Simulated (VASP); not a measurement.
# Tb4S (I4/mmm) in VASP: further runs, part 2 of 2

VASP 6.6.1. The steps go on from the part before.

## Step 5: Single point, PBE

This run uses another cell than the first one, of 34.00 Å³/atom.

INCAR

```
  ALGO = Normal
  EDIFF = 1E-6
  ENCUT = 500
  GGA = PE
  GGA_COMPAT = F
  ISIF = 2
  ISMEAR = 0
  LASPH = T
  LCHARG = F
  LMAXMIX = 6
  LREAL = F
  LWAVE = F
  NBANDS = 29
  NELM = 200
  PREC = Accurate
  SIGMA = 0.1
```

KPOINTS

```
k-points
0
Gamma
  8 8 8
```

POSCAR

```
Tb4S
1.0
   -3.5841302364      3.5841302364      3.3080156451
    3.5841302364     -3.5841302364      3.3080156451
    3.5841302364      3.5841302364     -3.3080156451
Tb S
4 1
Direct
    0.7548764573      0.7548764573      0.5097529145
    0.2451235427      0.2451235427      0.4902470855
    0.7548764573      0.2451235427      0.0000000000
    0.2451235427      0.7548764573      0.0000000000
    0.5000000000      0.5000000000      0.0000000000
```

On the command line:

```
> cat potpaw_PBE.64/Tb_3/POTCAR potpaw_PBE.64/S/POTCAR > POTCAR
> mpirun -np 1 vasp_std > vasp.out
```

Wall time 6.4 min (1 thread of AMD EPYC 7R43 (Zen 3), shared host); peak memory 0.42 GiB.

It converged, with:

- Free energy: -21.8492 eV
- Pressure: 0.2 GPa
- Largest force: 0.027 eV/Å
- Band gap on the k mesh: zero (bands 21 and 22 overlap by 0.78 eV)

Forces on the atoms (eV/Å):
```
Tb   0.019  0.019  0.000
Tb  -0.019 -0.019  0.000
Tb  -0.019  0.019  0.000
Tb   0.019 -0.019  0.000
S    0.000  0.000  0.000
```

Stress tensor (GPa, compression positive):
```
0.22 0.00 0.00
0.00 0.22 0.00
0.00 0.00 0.13
```

Levels at points of the mesh, in eV from the Fermi level:
| k point | band 18 | band 19 | band 20 | band 21 | band 22 | band 23 | band 24 | band 25 |
| --- | --- | --- | --- | --- | --- | --- | --- | --- |
| (0.00, 0.00, 0.00) | -1.41 | -0.85 | -0.74 | -0.45 | 0.06 | 0.98 | 0.98 | 1.57 |
| (0.50, 0.00, 0.00) | -1.24 | -0.26 | -0.12 | -0.08 | 0.38 | 0.47 | 0.86 | 0.91 |
| (0.50, 0.50, 0.00) | -1.99 | -0.66 | -0.28 | -0.06 | 0.02 | 0.40 | 0.53 | 0.57 |
| (0.50, 0.50, 0.50) | -1.26 | -1.26 | -0.81 | -0.81 | -0.25 | -0.20 | 0.19 | 0.66 |

Caveat: spin-orbit coupling is left out, which moves the levels of the heavy elements; the 4f electrons are frozen in the core, so they carry no moment and show no levels; the run has no spin polarisation. Spin polarisation is off, so any magnetic state and its effect on volume and gap are missing.

## Step 6: Relaxation of cell and atoms, PBE

This run uses another cell than the first one, of 34.05 Å³/atom.

INCAR

```
PREC = Accurate
ENCUT = 500
EDIFF = 1E-7
ISMEAR = 0
SIGMA = 0.1
LREAL = F
LASPH = T
NELM = 200
ALGO = Normal
ISIF = 3
LWAVE = F
LCHARG = F
GGA = PE
IBRION = 2
NSW = 100
EDIFFG = -0.01
GGA_COMPAT = F
NELMIN = 4
LMAXMIX = 6
```

KPOINTS

```
regular mesh
0
Gamma
  8 8 8
```

POSCAR

```
Tb4S
1.0
   -3.5917429279      3.5917429279      3.2991764534
    3.5917429279     -3.5917429279      3.2991764534
    3.5917429279      3.5917429279     -3.2991764534
Tb S
4 1
Direct
    0.7545610922      0.7545610922      0.5091221845
    0.2454389078      0.2454389078      0.4908778155
    0.7545610922      0.2454389078      0.0000000000
    0.2454389078      0.7545610922      0.0000000000
    0.5000000000      0.5000000000      0.0000000000
```

Potentials or basis: VASP PAW PBE potentials, release 64 (Tb_3, S), 4f in core.

On the command line:

```
> cat potpaw_PBE.64/Tb_3/POTCAR potpaw_PBE.64/S/POTCAR > POTCAR
> mpirun -np 1 vasp_std > vasp.out
```

It took 16 min on 1 thread of AMD EPYC 7R43 (Zen 3), shared host; peak memory 0.42 GiB.

Results (log left out):

| Property | Result |
| --- | --- |
| Free energy | -21.8498 eV |
| Relaxed volume | 34.21 Å³/atom |
| Relaxed cell | a = 6.066 Å, b = 6.066 Å, c = 6.066 Å, α = 107.38°, β = 107.38°, γ = 113.74° |
| Space group after relaxing (to 0.1 Å) | I4/mmm (No. 139) |
| Energy gained by relaxing | 0.2 meV/atom |
| Ionic steps | 4 |
| Pressure after relaxing | 0.0 GPa |
| Largest force after relaxing | 0.004 eV/Å |
| Band gap on the k mesh | zero (bands 21 and 22 overlap by 0.78 eV) |

Forces in eV/Å, atoms in the order of the input:
```
Tb   0.003  0.003  0.000
Tb  -0.003 -0.003  0.000
Tb  -0.003  0.003  0.000
Tb   0.003 -0.003  0.000
S    0.000  0.000  0.000
```

The path:
```csv
step,energy change (eV),largest force (eV/Å),pressure (GPa),volume (Å³)
1,0.0000,0.0330,0.13,170.25
2,-0.0006,0.0060,-0.01,170.93
3,-0.0006,0.0020,-0.05,171.13
4,-0.0008,0.0044,-0.02,171.07
```

Final structure:
```xyz
5
Lattice="-3.5918 3.5918 3.3150 3.5918 -3.5918 3.3150 3.5918 3.5918 -3.3150" Properties=species:S:1:pos:R:3 pbc="T T T"
Tb    1.8304    1.8304    3.3150
Tb    1.7614    1.7614    0.0000
Tb    1.7614    5.4223    0.0000
Tb    1.8304   -1.8304    3.3150
S     3.5918    3.5918    0.0000
```

Levels at points of the mesh, in eV from the Fermi level:
```csv
k point,band 18,band 19,band 20,band 21,band 22,band 23,band 24,band 25
"(0.00, 0.00, 0.00)",-1.39,-0.84,-0.73,-0.45,0.06,0.97,0.97,1.56
"(0.50, 0.00, 0.00)",-1.24,-0.26,-0.12,-0.07,0.37,0.47,0.84,0.91
"(0.50, 0.50, 0.00)",-1.99,-0.66,-0.28,-0.06,0.03,0.40,0.53,0.56
"(0.50, 0.50, 0.50)",-1.27,-1.27,-0.80,-0.80,-0.25,-0.20,0.19,0.65
```

Caveat: spin-orbit coupling is left out, which moves the levels of the heavy elements; the 4f electrons are frozen in the core, so they carry no moment and show no levels; the run has no spin polarisation. With open d or f shells a metallic result of PBE can be an artefact of self-interaction; +U or a hybrid may open a gap.

## Step 7: The runs side by side

```csv
task,cell,k mesh,gap on the mesh (eV),pressure (GPa),relaxed volume (Å³/atom),largest force (eV/Å)
single point,"a = 5.791 Å, angles 103.5, 103.5, 122.1°, 5 atoms, atomic positions A",4 × 4 × 4,none,3.8,-,0.54
single point,"a = 6.057 Å, angles 107.3, 107.3, 114.0°, 5 atoms, atomic positions B",4 × 4 × 4,none,0.3,-,0.02
relaxation of cell and atoms,"relaxed from a = 5.791 Å, angles 103.5, 103.5, 122.1°, 5 atoms, atomic positions A",4 × 4 × 4,none,-0.1,34.59,-
single point,"a = 6.053 Å, angles 107.4, 107.4, 113.7°, 5 atoms, atomic positions C",8 × 8 × 8,none,0.2,-,0.03
relaxation of cell and atoms,"relaxed from a = 6.057 Å, angles 107.3, 107.3, 114.0°, 5 atoms, atomic positions B",8 × 8 × 8,none,0.0,34.21,-
```

Alike in all rows: level PBE; potentials or basis VASP PAW PBE potentials, release 64 (Tb_3, S), 4f in core; no spin polarisation; cutoff (eV) 500; smearing gaussian 0.1 eV.

Caveats: spin-orbit coupling is left out, which moves the levels of the heavy elements; the 4f electrons are frozen in the core, so they carry no moment and show no levels; the run has no spin polarisation; the stress differs along the axes, from -2 to 15 GPa (at least some runs); the volume moved by over 15 % at a fixed basis, so the end points are rough (at least some runs).

Absolute energies hang on the potentials; compare differences alone.
